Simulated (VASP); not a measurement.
Ga2Mo:

```xyz
6
Lattice="0.0000 3.6917 3.6917 3.6917 0.0000 3.6917 3.6917 3.6917 0.0000" Properties=species:S:1:pos:R:3 pbc="T T T"
Ga    4.6146    4.6146    4.6146
Ga    4.6146    2.7687    2.7687
Ga    2.7687    2.7687    4.6146
Ga    2.7687    4.6146    2.7687
Mo    0.0000    0.0000    0.0000
Mo    1.8458    1.8458    1.8458
```

- Program: VASP 6.6.1
- Task: relaxation of cell and atoms
- Functional: PBE
- Potentials or basis: VASP PAW PBE potentials, release 64 (Ga_d, Mo_sv)
- Cutoff: 600 eV
- k mesh: 4 × 4 × 4
- Occupations: gaussian, width 0.1 eV
- Spin: no spin polarisation

At the start: pressure -12.0 GPa; volume 16.77 Å³/atom.

Where does the relaxation end?

Over 3 steps the energy falls by 69.7 meV/atom and the volume is 15.12 Å³/atom (-9.9 %); space group Fd-3m (No. 227, to 0.1 Å) before and after.

Step by step:
| step | energy change (eV) | largest force (eV/Å) | pressure (GPa) | volume (Å³) |
| --- | --- | --- | --- | --- |
| 1 | 0.0000 | 0.0000 | -12.05 | 100.62 |
| 2 | -0.1052 | 0.0000 | 15.00 | 83.35 |
| 3 | -0.4180 | 0.0000 | -0.14 | 90.70 |

Final structure:
```cif
data_structure
_symmetry_space_group_name_H-M 'P 1'
_symmetry_Int_Tables_number 1
_cell_length_a 5.0432
_cell_length_b 5.0432
_cell_length_c 5.0432
_cell_angle_alpha 60.000
_cell_angle_beta 60.000
_cell_angle_gamma 60.000
_cell_volume 90.70
loop_
_atom_site_label
_atom_site_type_symbol
_atom_site_fract_x
_atom_site_fract_y
_atom_site_fract_z
_atom_site_occupancy
Ga1 Ga 0.62500 0.62500 0.62500 1
Ga2 Ga 0.12500 0.62500 0.62500 1
Ga3 Ga 0.62500 0.62500 0.12500 1
Ga4 Ga 0.62500 0.12500 0.62500 1
Mo1 Mo 0.00000 0.00000 0.00000 1
Mo2 Mo 0.25000 0.25000 0.25000 1
```

Caveat: the k points lie up to 0.38 Å⁻¹ apart in the final cell, too coarse for converged energies and pressures of a metal.

Time and hardware: the PBE cell relaxation behind this (6 atoms in its input) took 93 s on one MPI rank of Intel Xeon 6975P-C (Granite Rapids). The command was `mpirun -np 1 vasp_std > vasp.out`. The host was shared, so the time is rough.
